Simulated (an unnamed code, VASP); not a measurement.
## One calculation of Ti, two programs

File INCAR:

```
PREC = Accurate
ENCUT = 550
EDIFF = 1E-6
ISMEAR = 0
SIGMA = 0.15
LREAL = F
LASPH = T
NELM = 300
ALGO = All
ISIF = 2
LWAVE = F
LCHARG = F
GGA = PS
NBANDS = 25
GGA_COMPAT = F
ISEARCH = 1
KPAR = 4
```

KPOINTS

```
Automatic mesh
0
Gamma
  12 12 14
```

File POSCAR:

```
Ti
1.0
    4.5691000000      0.0000000000      0.0000000000
   -2.2845500000      3.9569566724      0.0000000000
    0.0000000000      0.0000000000      2.7983103216
Ti
3
Direct
    0.0000000000      0.0000000000      0.0000000000
    0.3333333333      0.6666666667      0.5000000000
    0.6666666667      0.3333333333      0.5000000000
```

Input for the unnamed code:

```yaml
crystal:
  lattice:
    - [4.5691, 0.0, 0.0]
    - [-2.28455, 3.9569566724, 0.0]
    - [0.0, 0.0, 2.7983103216]
  atoms:
    - { symbol: Ti, position: [0.0, 0.0, 0.0] }
    - { symbol: Ti, position: [0.3333333333, 0.6666666667, 0.5] }
    - { symbol: Ti, position: [0.6666666667, 0.3333333333, 0.5] }
basis:
  ecutwfc: 520.0
kpoints:
  mp_grid: { grid: [12, 12, 14] }
hamiltonian:
  xc: pbesol
  pseudopotentials: { kind: paw, paw: { folder: soft_1 } }
scf:
  occupations: { method: gaussian, width: 0.15 }
output:
  forces: true
  stress: true
  eigenvalues: true
```

Alike in both runs: task single point; functional PBEsol; k mesh 12 × 12 × 14; occupations gaussian, width 0.15 eV; no spin polarisation.

```csv
,VASP,unnamed code
version,VASP 6.6.1,unnamed code
potentials or method,"VASP PAW PBE potentials, release 64 (Ti_sv)","scalar-relativistic, plane waves, PAW"
plane-wave cutoff (eV),550,520
valence electrons in the cell,36,36
```

The unnamed code gave:

| Item | Value |
| --- | --- |
| gap on the k mesh at the Fermi level (eV) | none |
| pressure (GPa) | -2.7 |
| traceless stress, the component that is largest in VASP (GPa) | 1.46 |

Q: Which values does VASP return?

A: gap on the k mesh at the Fermi level (eV): none; pressure (GPa): -2.9; traceless stress, the component that is largest in VASP (GPa): 1.47.

VASP's potentials were made for PBE, not for PBEsol, and the unnamed code warns of the same on its side. A gap of «none» marks a metal or a gap that the smearing closes.

Run times:

|  | unnamed code | VASP |
| --- | --- | --- |
| wall time | 3.6 s | not given |
| run on | 2 threads | 4 cores (one MPI rank each) |
| processor | Intel Xeon 6975P-C (Granite Rapids) | Intel Xeon Platinum 8259CL (Skylake/Cascade Lake) |
| launch command | `dft run input.yaml --threads 2 --pin off --max-ram 4096MiB --backend cpu --events-out ev --progress --plain --runs-dir out` | `mpirun -np 4 vasp_std > vasp.out` |

Each run was timed once on a shared host, so it is rough. A time includes anything else that the run computed. The unnamed code was a development build.
